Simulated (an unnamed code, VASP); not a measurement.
## Two plane-wave programs on Hg

```xyz
2
Lattice="0.0000 2.4308 2.4308 2.4308 0.0000 2.4308 2.4308 2.4308 0.0000" Properties=species:S:1:pos:R:3 pbc="T T T"
Hg   -0.6077   -0.6077   -0.6077
Hg    0.6077    0.6077    0.6077
```

Change from the starting cell: volume scaled by 0.43, PAW files, core large.

Alike in both runs: task single point; functional LDA; k mesh 12 × 12 × 12; occupations fermi-dirac, width 0.1 eV; no spin polarisation.

|  | VASP | unnamed code |
| --- | --- | --- |
| version | VASP 6.6.1 | unnamed code |
| potentials or method | VASP PAW LDA potentials, release 64 (Hg) | PAW with other files of the unnamed code's library (core large), scalar-relativistic |
| plane-wave cutoff (eV) | 520 | 420 |
| valence electrons in the cell | 24 | 24 |

The unnamed code gave:

```
pressure (GPa) : 289.8
```

Task: Estimate VASP's values.

Result: Pressure (GPa): 311.2.

LDA's correlation is that of Perdew and Zunger in VASP and of Perdew and Wang (1992) in the unnamed code. Both programs put the cell under a high pressure, so it lies far from rest at this level. The unnamed code's warnings: datasets by core.

Spin-orbit coupling is off throughout. Noted on VASP's run: the cell as given lies far from equilibrium.

Cost of the runs:

- unnamed code: 2.3 s of wall time on 1 thread of an Arm Neoverse V1, started by `dft run input.yaml --threads 1 --pin off --max-ram 2048MiB --backend cpu --events-out ev --progress --plain --runs-dir out`.

Each run was timed once on a host shared with other jobs, which can slow it. A run may also have computed things that aren't shown. The unnamed code was a development build.
